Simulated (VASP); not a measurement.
# PbSe in VASP: single point with PBE

Aim: the single point of PbSe with PBE.

All numbers are computed with VASP 6.6.1; they aren't measurements. Logs are shortened: lines on timing, memory, paths and dates and some standing lists are left out, and cuts for length are marked.

### 1 The cell of the first run

The cell holds a slab with vacuum, 4 atoms: a = 4.328 Å, b = 4.328 Å, c = 18.061 Å, α = 90.00°, β = 90.00°, γ = 90.00°.

### 2 Single point, PBE

File INCAR:

```
PREC = Accurate ; ENCUT = 400
EDIFF = 1E-6 ; ISMEAR = -1
SIGMA = 0.1 ; LREAL = F
LASPH = T ; NELM = 120
ALGO = Normal ; ISIF = 2
LWAVE = F ; LCHARG = F
LDIPOL = T ; IDIPOL = 3
DIPOL = 0.5 0.5 0.500 ; GGA = PE
NBANDS = 28 ; GGA_COMPAT = F
NELMDL = -8
```

File KPOINTS:

```
regular mesh
0
Gamma
  3 3 1
```

File POSCAR:

```
PbSe
1.0
    4.3284130000      0.0000000000      0.0000000000
    0.0000000000      4.3284130000      0.0000000000
    0.0000000000      0.0000000000     18.0606501841
Pb Se
2 2
Direct
    0.0000000000      0.0000000000      0.4152674418
    0.5000000000      0.5000000000      0.5847325582
    0.5000000000      0.5000000000      0.4152674418
    0.0000000000      0.0000000000      0.5847325582
```

Potentials or basis: VASP PAW PBE potentials, release 64 (Pb_d, Se).

On the command line:

```
$ cat potpaw_PBE.64/Pb_d/POTCAR potpaw_PBE.64/Se/POTCAR > POTCAR
$ mpirun -np 1 vasp_std > vasp.out
```

OUTCAR:

```text
PREC = Accurate
   ENCUT = 400
   EDIFF = 1E-6
   ISMEAR = -1
   LREAL = F
   LASPH = T
   NELM = 120
   ISIF = 2
   GGA = PE
   NELMDL = -8

 ion  position               nearest neighbor table
   1  0.000  0.000  0.415-   3 3.06   3 3.06   3 3.06   3 3.06   4 3.06
   2  0.500  0.500  0.585-   4 3.06   4 3.06   4 3.06   4 3.06   3 3.06
   3  0.500  0.500  0.415-   1 3.06   1 3.06   1 3.06   1 3.06   2 3.06
   4  0.000  0.000  0.585-   2 3.06   2 3.06   2 3.06   2 3.06   1 3.06

  LATTYP: Found a simple tetragonal cell.
 ALAT       =     4.3284130000
 C/A-ratio  =     4.1725801545

  Lattice vectors:

 A1 = (   4.3284130000,   0.0000000000,   0.0000000000)
 A2 = (   0.0000000000,   4.3284130000,   0.0000000000)
 A3 = (   0.0000000000,   0.0000000000,  18.0606501841)

Analysis of symmetry for initial positions (statically):
=====================================================================
 Subroutine PRICEL returns:
 Original cell was already a primitive cell.

 Routine SETGRP: Setting up the symmetry group for a
 simple tetragonal supercell.

 Subroutine GETGRP returns: Found 16 space group operations
 (whereof  8 operations were pure point group operations)
 out of a pool of 16 trial point group operations.

The static configuration has the point symmetry C_4v.
 The point group associated with its full space group is D_4h.

Analysis of symmetry for dynamics (positions and initial velocities):
=====================================================================
 Subroutine PRICEL returns:
 Original cell was already a primitive cell.

 Routine SETGRP: Setting up the symmetry group for a
 simple tetragonal supercell.

 Subroutine GETGRP returns: Found 16 space group operations
 (whereof  8 operations were pure point group operations)
 out of a pool of 16 trial point group operations.

The dynamic configuration has the point symmetry C_4v.
 The point group associated with its full space group is D_4h.

 Subroutine INISYM returns: Found 16 space group operations
 (whereof  8 operations are pure point group operations),
 and found     1 'primitive' translations

----------------------------------------------------------------------------------------

                                     Primitive cell

  volume of cell :     338.3692

  direct lattice vectors                    reciprocal lattice vectors
     4.328413000  0.000000000  0.000000000     0.231031558  0.000000000  0.000000000
     0.000000000  4.328413000  0.000000000     0.000000000  0.231031558  0.000000000
     0.000000000  0.000000000 18.060650184     0.000000000  0.000000000  0.055368992

  length of vectors
     4.328413000  4.328413000 18.060650184     0.231031558  0.231031558  0.055368992

  position of ions in fractional coordinates (direct lattice)
     0.000000000  0.000000000  0.415267442
     0.500000000  0.500000000  0.584732558
     0.500000000  0.500000000  0.415267442
     0.000000000  0.000000000  0.584732558

  ion indices of the primitive-cell ions
   primitive index   ion index
                 1           1
                 2           2
                 3           3
                 4           4

----------------------------------------------------------------------------------------

 KPOINTS: regular mesh

Automatic generation of k-mesh.
 Grid dimensions read from file:
 generate k-points for:    3    3    1

 Generating k-lattice:

  Cartesian coordinates                     Fractional coordinates (reciprocal lattice)
     0.077010519  0.000000000  0.000000000     0.333333333  0.000000000  0.000000000
     0.000000000  0.077010519  0.000000000     0.000000000  0.333333333  0.000000000
     0.000000000  0.000000000  0.055368992     0.000000000  0.000000000  1.000000000

  Length of vectors
     0.077010519  0.077010519  0.055368992

  Shift w.r.t. Gamma in fractional coordinates (k-lattice)
     0.000000000  0.000000000  0.000000000

 Subroutine IBZKPT returns following result:
 ===========================================

 Found      3 irreducible k-points:

 Following reciprocal coordinates:
            Coordinates               Weight
  0.000000  0.000000  0.000000      1.000000
  0.333333  0.000000  0.000000      4.000000
  0.333333  0.333333  0.000000      4.000000
   k-points           NKPTS =      3   k-points in BZ     NKDIM =      3   number of bands    NBANDS=     28
   number of dos      NEDOS =    301   number of ions     NIONS =      4
   total plane-waves  NPLWV =  94080
   dimension x,y,z NGX =    28 NGY =   28 NGZ =  120
   dimension x,y,z NGXF=    56 NGYF=   56 NGZF=  240
   ions per type =               2   2
   NGX,Y,Z   is equivalent  to a cutoff of  10.75, 10.75, 11.05 a.u.
   NGXF,Y,Z  is equivalent  to a cutoff of  21.51, 21.51, 22.09 a.u.
 SYSTEM =  unknown system
   PREC   = accura    normal or accurate (medium, high low for compatibility)
   ISTART =      0    job   : 0-new  1-cont  2-samecut
   ICHARG =      2    charge: 1-file 2-atom 10-const
   ISPIN  =      1    spin polarized calculation?
   LNONCOLLINEAR =      F non collinear calculations
   LSORBIT =      F    spin-orbit coupling
   LASPH  =      T    aspherical Exc in radial PAW
   ENCUT  =  400.0 eV  29.40 Ry    5.42 a.u.   7.06  7.06 29.45*2*pi/ulx,y,z
   NELM   =    120;   NELMIN=  2; NELMDL= -8     # of ELM steps
   EDIFF  = 0.1E-05   stopping-criterion for ELM
   LREAL  =      F    real-space projection
   EDIFFG = 0.1E-04   stopping-criterion for IOM
   NSW    =      0    number of steps for IOM
   IBRION =     -1    ionic relax: 0-MD 1-quasi-New 2-CG
   NFREE  =      0    steps in history (QN), initial steepest desc. (CG)
   ISIF   =      2    stress and relaxation
   ISYM   =      2    0-nonsym 1-usesym 2-fastsym
   POTIM  = 0.5000    time-step for ionic-motion
   TEBEG  =    0.0;   TEEND  =   0.0 temperature during run
   PSTRESS=    0.0 pullay stress
   NELECT =      40.0000    total number of electrons
   NUPDOWN=      -1.0000    fix difference up-down
   EMIN   =  10.00;   EMAX   =-10.00  energy-range for DOS
   EFERMI =   0.00;   METHOD = LEGACY
   ISMEAR =    -1;   SIGMA  =   0.10  broadening in eV -4-tet -1-fermi 0-gaus
   EFERMI_NEDOS =   21; number of points for ismear=-14 and -15
   IALGO  =     38    algorithm
   IMIX   =      4    mixing-type and parameters
     AMIX     =   0.40;   BMIX     =  1.00
     AMIX_MAG =   1.60;   BMIX_MAG =  1.00
  volume/ion in A,a.u.               =      84.59       570.86
  Fermi-wavevector in a.u.,A,eV,Ry     =   0.803461  1.518320  8.783226  0.645549
  Thomas-Fermi vector in A             =   1.911332
   LORBIT       =      0    0 simple, 1 ext, 2 COOP (PROOUT), +10 PAW based schemes
   GGA     = PE    functional components
   LHFCALC =     F    Hartree Fock is set to
   AEXX    =    0.0000 exact exchange contribution
   IVDW    =     0    specifies the selected vdW correction
   LEPSILON=     F    determine dielectric tensor
   LRPA    =     F    only Hartree local field effects (RPA)
 non-spin polarized calculation
  energy-cutoff  :      400.00
  volume of cell :      338.37
 maximum number of plane-waves:      6154
   NGX = 15   NGY = 15   NGZ = 59

 dipolmoment           0.000000      0.000000      0.000000 electrons x Angstroem

 number of electron      39.9999989 magnetization

 dipolmoment           0.000000      0.000000     -0.000000 electrons x Angstroem

 Free energy of the ion-electron system (eV)
  ---------------------------------------------------
  ext. energy  EPLUGINS =         0.00000000
  ---------------------------------------------------
  free energy    TOTEN  =       -16.10899422 eV

  energy without entropy =      -16.10885364  energy(sigma->0) =      -16.10892393

 E-fermi :  -0.6525     XC(G=0):  -3.9042

 val. band max:       -1.6054118451   @ k =   0.3333   0.0000   0.0000
 cond. band min:       0.3127079150   @ k =   0.3333   0.0000   0.0000
 fundamental gap:      1.9181197601
 Fermi energy:        -0.6524613074

 k-point     1 :       0.0000    0.0000    0.0000
  band No.  band energies     occupation
      1     -17.9403      2.00000
      2     -17.8805      2.00000
      3     -17.8459      2.00000
      4     -17.8459      2.00000
      5     -17.8239      2.00000
      6     -17.8239      2.00000
[... 20 lines left out ...]
     27       3.9245      0.00000
     28       3.9245      0.00000

 k-point     2 :       0.3333    0.0000    0.0000
  band No.  band energies     occupation
      1     -17.9050      2.00000
      2     -17.8756      2.00000
      3     -17.8484      2.00000
      4     -17.8417      2.00000
      5     -17.8374      2.00000
      6     -17.8318      2.00000
[... 20 lines left out ...]
     27       3.4445      0.00000
     28       4.0217      0.00000

 k-point     3 :       0.3333    0.3333    0.0000
  band No.  band energies     occupation
      1     -17.8979      2.00000
      2     -17.8781      2.00000
      3     -17.8557      2.00000
      4     -17.8538      2.00000
      5     -17.8357      2.00000
      6     -17.8349      2.00000
[... 20 lines left out ...]
     27       4.2311      0.00000
     28       4.6355      0.00000

------------------------ aborting loop because EDIFF is reached ----------------------------------------

 vacuum level on the upper side and lower side of the slab       (xc-potential included)        -0.118        -0.118

  FORCE on cell =-STRESS in cart. coord.  units (eV):
  Direction    XX          YY          ZZ          XY          YZ          ZX
  --------------------------------------------------------------------------------------
  -------------------------------------------------------------------------------------
  Total        0.1092840      0.1092840     -2.5326838      0.0000000      0.0000000      0.0000000
  in kB        0.5174596      0.5174596    -11.9922532      0.0000000      0.0000000      0.0000000
  external PRESSURE =      -3.6524447 kB  Pullay stress =       0.0000000 kB

 VOLUME and BASIS-vectors are now :
 -----------------------------------------------------------------------------
  energy-cutoff  :      400.00
  volume of cell :      338.37
      direct lattice vectors                 reciprocal lattice vectors
     4.328413000  0.000000000  0.000000000     0.231031558  0.000000000  0.000000000
     0.000000000  4.328413000  0.000000000     0.000000000  0.231031558  0.000000000
     0.000000000  0.000000000 18.060650184     0.000000000  0.000000000  0.055368992

 POSITION                                       TOTAL-FORCE (eV/Angst)
 -----------------------------------------------------------------------------------
      0.00000      0.00000      7.50000         0.000000      0.000000      0.541430
      2.16421      2.16421     10.56065        -0.000000     -0.000000     -0.541430
      2.16421      2.16421      7.50000         0.000000     -0.000000      0.270473
      0.00000      0.00000     10.56065         0.000000      0.000000     -0.270473
 -----------------------------------------------------------------------------------
    total drift:                                0.000000     -0.000000      0.000000

  FREE ENERGIE OF THE ION-ELECTRON SYSTEM (eV)
  ---------------------------------------------------
  free  energy   TOTEN  =       -16.1089942163 eV

  energy  without entropy=      -16.1088536443  energy(sigma->0) =      -16.10892393

 vacuum level on the upper side and lower side of the slab         2.924         2.924
```

It took 41 s on 1 thread of Intel Xeon 8481C, shared host; peak memory 0.28 GiB.

What came out:

```yaml
Free_energy: -16.1090 eV
Largest_force: 0.541 eV/Å
Band_gap_on_the_k_mesh: 1.92 eV
```

Forces in eV/Å, atoms in the order of the input:
```
Pb   0.000  0.000  0.541
Pb   0.000  0.000 -0.541
Se   0.000  0.000  0.270
Se   0.000  0.000 -0.270
```

Caveat: the k points lie up to 0.48 Å⁻¹ apart; spin-orbit coupling is left out, which moves the levels of the heavy elements.
